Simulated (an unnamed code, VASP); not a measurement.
**Hf2NbO2: VASP beside the unnamed code**

```
CELL_PARAMETERS angstrom
3.44630 0.00000 0.00000
-1.72315 2.98459 0.00000
0.00000 0.00000 7.48393
ATOMIC_POSITIONS crystal
Hf 0.00000 0.00000 0.17827
Hf 0.00000 0.00000 0.82173
Nb 0.66667 0.33333 0.50000
O 0.33333 0.66667 0.00000
O 0.66667 0.33333 0.00000
```

Change from the starting cell: species swapped into the La2Ni2I type (P-6m2, No. 187).

Alike in both runs: functional PBE; k mesh 5 × 5 × 2; occupations gaussian, width 0.2 eV; no spin polarisation.

The unnamed code relaxed the structure, and its values are those at the end. VASP's run is a single point on that final structure, the one shown.

```csv
,VASP,unnamed code
version,VASP 6.6.1,unnamed code
potentials or method,"VASP PAW PBE potentials, release 64 (Hf_pv, Nb_sv, O)","scalar-relativistic, plane waves, PAW"
plane-wave cutoff (eV),600,420
valence electrons in the cell,45,77
```

|  | VASP | unnamed code | unnamed code less VASP |
| --- | --- | --- | --- |
| gap on the k mesh at the Fermi level (eV) | none | none | - |
| pressure (GPa) | -1.7 | -0.1 | +1.64 |
| rms of the force components (eV/Å) | 0.081 | 0.008 | -0.0726 |

A gap of «none» marks a metal or a gap that the smearing closes. VASP's potentials hold 45 valence electrons a cell and the unnamed code's 77, so a difference there can come from the potentials and not from the codes.

The k mesh is coarse, so the values compare programs but aren't converged. Spin-orbit coupling is off throughout.

Cost of the runs:

- unnamed code: 28 s of wall time on 1 thread of an Intel Xeon at 2.7 GHz, started by `dft run input.yaml --threads 1 --pin off --max-ram 2560MiB --backend cpu --events-out ev --progress --plain --runs-dir out`.

Each run was timed once on a shared host, so it is rough. The unnamed code's time covers its whole relaxation, of 5 steps. The unnamed code was a development build.
